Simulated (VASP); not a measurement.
Write the native input for VASP 6.6.1 that does the following.

```
Task                   : single point
Functional             : PBE
Potentials or basis    : VASP PAW PBE potentials, release 64 (Si, Ge_d, C)
Cutoff                 : 520 eV
k mesh                 : 1 × 1 × 1, shifted
Occupations            : fermi-dirac, width 0.01 eV
Spin                   : no spin polarisation
Dipole correction      : no
Further INCAR settings : LREAL = Auto; ALGO = Normal; EDIFF = 1e-06; NBANDS = 88
```

The structure of Si15GeC15 (a cell with a defect) lies in POSCAR:

```
Si15GeC15
1.0
    6.1879230300      0.0000000600      0.0000000000
   -3.0939615600      5.3588985100      0.0000000000
    0.0000000000      0.0000000000     10.1287833600
Si Ge C
15 1 15
Direct
    0.3331160590      0.1683413071      0.9322434555
    0.0097948325     -0.0103418642      0.6765944888
   -0.0075475092      0.0064921925      0.1878042932
    0.3366096999      0.6659969345      0.9363016922
    0.1420844933      0.8416044796      0.4492202902
    0.0123873206      0.4946072396      0.6872373268
   -0.0041505220      0.5034383456      0.1915672328
    0.8349245559      0.1628924206      0.9358446778
    0.6830311797      0.3517998998      0.4385164380
    0.5061475732      0.0001561831      0.6861958394
    0.4867612039      0.0078607517      0.1862835775
    0.8417042907      0.6670245654      0.9402234860
    0.6087390326      0.8250908195      0.4233641739
    0.5295764121      0.5163467759      0.6880523309
    0.4916955749      0.5003974167      0.1843291473
    0.2130278975      0.3291379719      0.4531440586
    0.3451798450      0.1728315954      0.7433522598
    0.1618835802      0.3381157503      0.2488039195
    0.0013223660      0.0009268696      0.0008451163
    0.3470117710      0.6662423206      0.7485799361
    0.1519559612      0.8402097898      0.2559169160
    0.0129572059      0.5008999507      0.5027918773
    0.0028680046      0.4976703692      0.0025045456
    0.8410909534      0.1559208386      0.7447825402
    0.6606408498      0.3408360798      0.2512769707
    0.4900942407      0.0144288925      0.5014497615
    0.4968672786      0.0017441962     -0.0020798154
    0.8564629891      0.6660829538      0.7562185633
    0.6521282573      0.8387458640      0.2437295687
    0.6219716030      0.5932692990      0.5114708071
    0.5033298028      0.5006222762     -0.0017335744
```

One way to write it, as run:

INCAR

```
SYSTEM = Si15GeC15
ALGO = Normal
EDIFF = 1E-6
ENCUT = 520
GGA = PE
GGA_COMPAT = .FALSE.
ISIF = 2
ISMEAR = -1
LASPH = .TRUE.
LCHARG = .TRUE.
LELF = .TRUE.
LREAL = Auto
LVHAR = .TRUE.
LWAVE = .FALSE.
NBANDS = 88
NELM = 120
PREC = Accurate
SIGMA = 0.01
```

KPOINTS

```
Automatic mesh
0
Gamma
  1 1 1
  0.25 0.25 0.25
```

Potentials or basis: VASP PAW PBE potentials, release 64 (Si, Ge_d, C).

Run with:

```bash
$ cat potpaw_PBE.64/Si/POTCAR potpaw_PBE.64/Ge_d/POTCAR potpaw_PBE.64/C/POTCAR > POTCAR
$ mpirun -np 1 vasp_std > vasp.out
```

It gave:

```yaml
Pressure: -0.1 GPa
Largest_force: 2.889 eV/Å
Band_gap_on_the_k_mesh: 0.92 eV
```

Caveat: the k points lie up to 0.59 Å⁻¹ apart.

Run time: 7.4 min on 1 thread of Intel Xeon 8481C, with other jobs on the host, peak memory 0.47 GiB.
